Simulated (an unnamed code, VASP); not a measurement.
ZrInF3 in VASP and in the unnamed code

INCAR

```
SYSTEM = ZrInF3
PREC = Accurate ; ENCUT = 520
EDIFF = 1E-7 ; ISMEAR = 0
SIGMA = 0.1 ; LREAL = .FALSE.
LASPH = .TRUE. ; NELM = 80
ALGO = Normal ; ISIF = 2
LWAVE = .FALSE. ; LCHARG = .FALSE.
GGA = PE ; NBANDS = 31
```

The input KPOINTS:

```
regular mesh
0
G
  4 4 4
  0 0 0
```

File POSCAR:

```
ZrInF3
1.0
    3.9833973000      0.0000000000      0.0000000000
    0.0000000000      3.9833973000      0.0000000000
    0.0000000000      0.0000000000      3.9833973000
Zr In F
1 1 3
Direct
    0.0000000000      0.0000000000      0.9668639500
    0.5000000000      0.5000000000      0.4668639500
    0.0000000000      0.5000000000      0.0000000000
    0.5000000000      0.0000000000      0.0000000000
    0.0000000000      0.0000000000      0.5000000000
```

Input for the unnamed code:

```yaml
crystal:
  lattice:
    - [3.9833973, 0.0, 0.0]
    - [0.0, 3.9833973, 0.0]
    - [0.0, 0.0, 3.9833973]
  atoms:
    - { symbol: Zr, position: [0.0, 0.0, 0.96686395] }
    - { symbol: In, position: [0.5, 0.5, 0.46686395] }
    - { symbol: F, position: [0.0, 0.5, 0.0] }
    - { symbol: F, position: [0.5, 0.0, 0.0] }
    - { symbol: F, position: [0.0, 0.0, 0.5] }
basis:
  ecutwfc: 420
kpoints:
  mp_grid: { grid: [4, 4, 4] }
hamiltonian:
  xc: pbe
scf:
  occupations: { method: gaussian, width: 0.1 }
  lower_state_search: "off"
output:
  forces: true
  stress: true
  eigenvalues: true
```

Alike in both runs: task single point; functional PBE; k mesh 4 × 4 × 4; occupations gaussian, width 0.1 eV; no spin polarisation.

```csv
,VASP,unnamed code
version,VASP 6.6.1,unnamed code
potentials or method,"VASP PAW PBE potentials, release 64 (Zr_sv, In_d, F)","scalar-relativistic, plane waves, PAW"
plane-wave cutoff (eV),520,420
valence electrons in the cell,46,46
```

VASP gave:

```
gap on the k mesh at the Fermi level (eV) : none
rms of the force components (eV/Å)        : 1.430
```

Question: Estimate the unnamed code's values.

Answer: gap on the k mesh at the Fermi level (eV): none; rms of the force components (eV/Å): 1.372.

Atom by atom the forces differ by 0.059 eV/Å (rms over components). A gap of «none» marks a metal or a gap that the smearing closes. The functional is the same, so the differences come from potentials, cutoffs and numerics.

The k mesh is coarse, so the values compare programs but aren't converged.

How long it took:

- unnamed code: 6.3 s of wall time on 1 thread of an Arm Neoverse N1, started by `dft run input.yaml --threads 1 --pin off --max-ram 2560MiB --backend cpu --events-out ev --progress --plain --runs-dir out`.

Each time is that of a single run on a shared host, so it is rough. A run may also have computed things that aren't shown. The unnamed code was a development build.
